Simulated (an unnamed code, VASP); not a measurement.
**One calculation of H, two programs**

The input POSCAR:

```
H
1.0
   -1.6915344700      1.6915344700      2.0584739900
    1.6915344700     -1.6915344700      2.0584739900
    1.6915344700      1.6915344700     -2.0584739900
H
2
Direct
    0.0901377100      0.0901377100      0.0000000000
    0.9098622900      0.9098622900      0.0000000000
```

Contents of INCAR.step1:

```
PREC = Accurate ; ENCUT = 1350
ISMEAR = -1 ; SIGMA = 0.05
LREAL = F ; LASPH = T
NELM = 120 ; GGA = PE
ALGO = Normal ; EDIFF = 1E-5
LWAVE = T ; LCHARG = F
GGA_COMPAT = F ; IBRION = 2
ISIF = 3 ; EDIFFG = -0.005
NELMIN = 4 ; NSW = 100
```

INCAR.step2

```
PREC = Accurate ; ENCUT = 1350
EDIFF = 1E-7 ; ISMEAR = -1
SIGMA = 0.05 ; LREAL = F
LASPH = T ; NELM = 120
ALGO = Normal ; ISIF = 3
LWAVE = F ; LCHARG = F
METAGGA = R2SCAN ; LMIXTAU = T
IBRION = 2 ; NSW = 60
EDIFFG = -0.01 ; ISTART = 1
GGA_COMPAT = F ; NELMIN = 4
```

The input KPOINTS:

```
regular mesh
0
Gamma
  11 11 11
```

File input.yaml:

```yaml
crystal:
  lattice:
    - [-1.69153447, 1.69153447, 2.05847399]
    - [1.69153447, -1.69153447, 2.05847399]
    - [1.69153447, 1.69153447, -2.05847399]
  atoms:
    - { symbol: H, position: [0.09013771, 0.09013771, 0.0] }
    - { symbol: H, position: [0.90986229, 0.90986229, 0.0] }
hamiltonian:
  xc: r2scan
  pseudopotentials: { kind: paw }
kpoints:
  mp_grid: { grid: [11, 11, 11] }
scf:
  occupations: { method: fermi_dirac, width: 0.05 }
output:
  forces: true
  stress: true
  eigenvalues: true
relax:
  f_tol: 0.01
  max_steps: 40
  cell: { stress_tol: 0.05 }
```

Alike in both runs: task relaxation of cell and atoms; functional r2SCAN; k mesh 11 × 11 × 11; occupations fermi-dirac, width 0.05 eV; no spin polarisation.

|  | VASP | unnamed code |
| --- | --- | --- |
| version | VASP 6.6.1 | unnamed code |
| potentials or method | VASP PAW PBE potentials, release 64 (H_h) | unnamed-code PAW |
| plane-wave cutoff (eV) | 1350 | 500 |
| valence electrons in the cell | 2 | 2 |

|  | VASP | unnamed code | unnamed code less VASP |
| --- | --- | --- | --- |
| gap on the k mesh at the Fermi level, each at its own relaxed structure (eV) | 10.21 | 10.35 | +0.139 |
| relaxed volume (Å³/atom) | 14.65 | 15.59 | +0.942 |
| relaxed length of the cell vector where the two differ most in proportion (Å) | 3.398 | 3.480 | +0.0822 |

VASP's potentials were made for PBE, not for r2SCAN. One of these differences is far larger than is usual between the two programs; its cause wasn't traced.

Noted on VASP's run: the volume moved by over 15 %. Noted on the unnamed code's run: the volume moved by over 15 %; odd divisions of the mesh miss points on the zone boundary, where band edges often lie, so the gap on the mesh can be too wide; the plane-wave basis is chosen anew once the cell has moved, so the energies of steps on either side of that aren't comparable.

Time and hardware:

- unnamed code: 16 s of wall time on 2 threads of an Arm Neoverse V2, started by `dft run input.yaml --threads 2 --pin off --max-ram 5632MiB --backend cpu --events-out ev --progress --plain --runs-dir out`.

Each run was timed once on a host shared with other jobs, which can slow it. The unnamed code's time covers its whole relaxation, of 13 steps. The unnamed code was a development build.
